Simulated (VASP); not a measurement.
# P in VASP: single point with PBEsol+D4

Aim: the single point of P with PBEsol+D4.

Everything below comes from runs of VASP 6.6.1. Logs are shortened: lines on timing, memory, paths and dates and some standing lists are left out, and cuts for length are marked.

## Step 1: The cell of the first run

The cell holds a sheet with vacuum, 4 atoms: a = 3.284 Å, b = 4.326 Å, c = 28.000 Å, α = 90.00°, β = 90.00°, γ = 90.00°.

## Step 2: Single point, PBEsol+D4

INCAR reads:

```
PREC = Accurate
ENCUT = 400
EDIFF = 1E-6
ISMEAR = 0
SIGMA = 0.03
LREAL = False
LASPH = True
NELM = 120
ALGO = Normal
ISIF = 2
LWAVE = False
LCHARG = True
LDIPOL = True
IDIPOL = 3
DIPOL = 0.5 0.5 0.287
GGA = PS
IVDW = 13
LELF = True
LVHAR = True
LVACPOTAV = True
NBANDS = 18
GGA_COMPAT = False
NELMDL = -8
```

KPOINTS reads:

```
regular mesh
0
Gamma
  10 8 1
```

POSCAR reads:

```
P
1.0
    3.2841013450      0.0000000000      0.0000000000
    0.0000000000      4.3259528593      0.0000000000
    0.0000000000      0.0000000000     27.9999999997
P
4
Direct
    0.0000000000      0.0786215862      0.2495305826
    0.5000000000      0.4213784138      0.2495305826
    0.5000000000      0.5786215862      0.3254694174
    0.0000000000      0.9213784138      0.3254694174
```

Potentials or basis: VASP PAW PBE potentials, release 64 (P).

Started as:

```console
> cat potpaw_PBE.64/P/POTCAR > POTCAR
> mpirun -np 1 vasp_std > vasp.out
```

OUTCAR:

```text
PREC = Accurate
   ENCUT = 400
   EDIFF = 1E-6
   ISMEAR = 0
   LREAL = False
   LASPH = True
   NELM = 120
   ISIF = 2
   GGA = PS
   IVDW = 13
   NELMDL = -8

 ion  position               nearest neighbor table
   1  0.000  0.079  0.250-   2 2.21   2 2.21   4 2.23
   2  0.500  0.421  0.250-   1 2.21   1 2.21   3 2.23
   3  0.500  0.579  0.325-   4 2.21   4 2.21   2 2.23
   4  0.000  0.921  0.325-   3 2.21   3 2.21   1 2.23

  LATTYP: Found a simple orthorhombic cell.
 ALAT       =     3.2841013450
 B/A-ratio  =     1.3172409755
 C/A-ratio  =     8.5259244640

  Lattice vectors:

 A1 = (   3.2841013450,   0.0000000000,   0.0000000000)
 A2 = (   0.0000000000,   4.3259528593,   0.0000000000)
 A3 = (   0.0000000000,   0.0000000000,  27.9999999997)

Analysis of symmetry for initial positions (statically):
=====================================================================
 Subroutine PRICEL returns:
 Original cell was already a primitive cell.

 Routine SETGRP: Setting up the symmetry group for a
 simple orthorhombic supercell.

 Subroutine GETGRP returns: Found  8 space group operations
 (whereof  2 operations were pure point group operations)
 out of a pool of  8 trial point group operations.

The static configuration has the point symmetry C_1h.
 The point group associated with its full space group is D_2h.

Analysis of symmetry for dynamics (positions and initial velocities):
=====================================================================
 Subroutine PRICEL returns:
 Original cell was already a primitive cell.

 Routine SETGRP: Setting up the symmetry group for a
 simple orthorhombic supercell.

 Subroutine GETGRP returns: Found  8 space group operations
 (whereof  2 operations were pure point group operations)
 out of a pool of  8 trial point group operations.

The dynamic configuration has the point symmetry C_1h.
 The point group associated with its full space group is D_2h.

 Subroutine INISYM returns: Found  8 space group operations
 (whereof  2 operations are pure point group operations),
 and found     1 'primitive' translations

----------------------------------------------------------------------------------------

                                     Primitive cell

  volume of cell :     397.7923

  direct lattice vectors                    reciprocal lattice vectors
     3.284101345  0.000000000  0.000000000     0.304497302  0.000000000  0.000000000
     0.000000000  4.325952859  0.000000000     0.000000000  0.231162944  0.000000000
     0.000000000  0.000000000 28.000000000     0.000000000  0.000000000  0.035714286

  length of vectors
     3.284101345  4.325952859 28.000000000     0.304497302  0.231162944  0.035714286

  position of ions in fractional coordinates (direct lattice)
     0.000000000  0.078621586  0.249530583
[... 95 lines left out ...]
   EMIN   =  10.00;   EMAX   =-10.00  energy-range for DOS
   EFERMI =   0.00;   METHOD = LEGACY
   ISMEAR =     0;   SIGMA  =   0.03  broadening in eV -4-tet -1-fermi 0-gaus
   EFERMI_NEDOS =   21; number of points for ismear=-14 and -15
   IALGO  =     38    algorithm
   IMIX   =      4    mixing-type and parameters
     AMIX     =   0.40;   BMIX     =  1.00
     AMIX_MAG =   1.60;   BMIX_MAG =  1.00
  volume/ion in A,a.u.               =      99.45       671.11
  Fermi-wavevector in a.u.,A,eV,Ry     =   0.604226  1.141821  4.967337  0.365089
  Thomas-Fermi vector in A             =   1.657500
   LORBIT       =      0    0 simple, 1 ext, 2 COOP (PROOUT), +10 PAW based schemes
   GGA     = PS    functional components
   LHFCALC =     F    Hartree Fock is set to
   AEXX    =    0.0000 exact exchange contribution
   IVDW    =    13    specifies the selected vdW correction
   LEPSILON=     F    determine dielectric tensor
   LRPA    =     F    only Hartree local field effects (RPA)
 non-spin polarized calculation
 Gauss-broadening in eV      SIGMA  =   0.03
  energy-cutoff  :      400.00
  volume of cell :      397.79
 maximum number of plane-waves:      7286
 NGX is ok and might be reduce to    24

 dipolmoment           0.000000      0.000000     -0.000061 electrons x Angstroem

 number of electron      19.9999997 magnetization

 dipolmoment           0.000000      0.000000      0.000003 electrons x Angstroem

 Free energy of the ion-electron system (eV)
  ---------------------------------------------------
  ext. energy  EPLUGINS =         0.00000000
  ---------------------------------------------------
  free energy    TOTEN  =       -22.83578040 eV

  energy without entropy =      -22.83578040  energy(sigma->0) =      -22.83578040

 E-fermi :  -2.6060     XC(G=0):  -2.2710

 val. band max:       -2.7480241541   @ k =   0.0000   0.0000   0.0000
 cond. band min:      -2.1695732168   @ k =   0.0000   0.0000   0.0000
 fundamental gap:      0.5784509373
 Fermi energy:        -2.6060018348

 k-point     1 :       0.0000    0.0000    0.0000
  band No.  band energies     occupation
      1     -18.1304      2.00000
      2     -15.3919      2.00000
      3     -11.6951      2.00000
      4      -8.7043      2.00000
      5      -7.6882      2.00000
      6      -7.1617      2.00000
[... 481 lines left out ...]
      5      -8.1713      2.00000
      6      -8.1713      2.00000
[... 10 lines left out ...]
     17       3.3258      0.00000
     18       3.3258      0.00000

 [... further k-points ...]

------------------------ aborting loop because EDIFF is reached ----------------------------------------

  DFT-D4 for vdW energy calculation

  Edisp (eV):   -0.55715

  FORCE on cell =-STRESS in cart. coord.  units (eV):
  Direction    XX          YY          ZZ          XY          YZ          ZX
  --------------------------------------------------------------------------------------
  -------------------------------------------------------------------------------------
  Total      -0.02150    -0.03501    -0.08716     0.00000    -0.00000     0.00000
  in kB      -0.08661    -0.14100    -0.35104     0.00000    -0.00000     0.00000
  external pressure =       -0.19 kB  Pullay stress =        0.00 kB

 VOLUME and BASIS-vectors are now :
 -----------------------------------------------------------------------------
  energy-cutoff  :      400.00
  volume of cell :      397.79
      direct lattice vectors                 reciprocal lattice vectors
     3.284101345  0.000000000  0.000000000     0.304497302  0.000000000  0.000000000
     0.000000000  4.325952859  0.000000000     0.000000000  0.231162944  0.000000000
     0.000000000  0.000000000 28.000000000     0.000000000  0.000000000  0.035714286

 POSITION                                       TOTAL-FORCE (eV/Angst)
 -----------------------------------------------------------------------------------
      0.00000      0.34011      6.98686        -0.000000      0.015672      0.019438
      1.64205      1.82286      6.98686         0.000000     -0.015672      0.019438
      1.64205      2.50309      9.11314         0.000000      0.015672     -0.019438
      0.00000      3.98584      9.11314         0.000000     -0.015672     -0.019438
 -----------------------------------------------------------------------------------
    total drift:                               -0.000000      0.000000      0.000037

  FREE ENERGIE OF THE ION-ELECTRON SYSTEM (eV)
  ---------------------------------------------------
  free  energy   TOTEN  =       -23.3929273183 eV

  energy  without entropy=      -23.3929273183  energy(sigma->0) =      -23.39292732

 vacuum level on the upper side and lower side of the slab         2.088         2.088
```

Wall time 3.5 min (1 thread of Intel Xeon (Emerald Rapids), shared host); peak memory 0.39 GiB.

What came out:

- Free energy: -23.3929 eV
- Largest force: 0.025 eV/Å
- Band gap on the k mesh: 0.58 eV
- Dispersion energy per atom: -0.139 eV

Forces on the atoms (eV/Å):
```
P    0.000  0.016  0.019
P    0.000 -0.016  0.019
P    0.000  0.016 -0.019
P    0.000 -0.016 -0.019
```

Caveat: the PAW data sets were made with another functional, which shifts forces and pressure a little.
